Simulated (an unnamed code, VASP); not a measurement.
**One calculation of NbC, two programs**

```
Nb C
1.0
     0.00000    2.23455    2.23455
     2.23455    0.00000    2.23455
     2.23455    2.23455    0.00000
Nb C
1 1
Direct
  0.00000 0.00000 0.00000
  0.50000 0.50000 0.50000
```

Alike in both runs: task single point; functional PBE; k mesh 5 × 5 × 5; occupations fermi-dirac, width 0.04 eV; no spin polarisation.

|  | VASP | unnamed code |
| --- | --- | --- |
| version | VASP 6.6.1 | unnamed code |
| potentials or method | VASP PAW PBE potentials, release 64 (Nb_sv, C), cutoff 600 eV | all-electron LAPW, scalar-relativistic |

|  | VASP | unnamed code | unnamed code less VASP |
| --- | --- | --- | --- |
| gap on the k mesh at the Fermi level (eV) | none | none | - |
| pressure (GPa) | 2.6 | 3.2 | +0.57 |

A gap of «none» marks a metal or a gap that the smearing closes. The unnamed code ran all-electron here, and VASP with PAW potentials.

The k mesh is coarse, so the values compare programs but aren't converged. Noted on the unnamed code's run: the k mesh is thin for a metal, which can move the energy by tens of meV per atom.

Time and hardware:

|  | VASP | unnamed code |
| --- | --- | --- |
| wall time | not given | 2.1 s |
| run on | 1 core | 1 thread |
| processor | Intel Xeon 6975P-C (Granite Rapids) | Intel Xeon Platinum 8375C (Ice Lake) |
| launch command | `mpirun -np 1 vasp_std > vasp.out` | `dft run input.yaml --threads 1 --pin off --max-ram 3072MiB --backend cpu --events-out ev --progress --plain --runs-dir out` |

Each time is that of a single run on a shared host, so it is rough. A run may also have computed things that aren't shown. The unnamed code was a development build. These times show the scale of the cost.
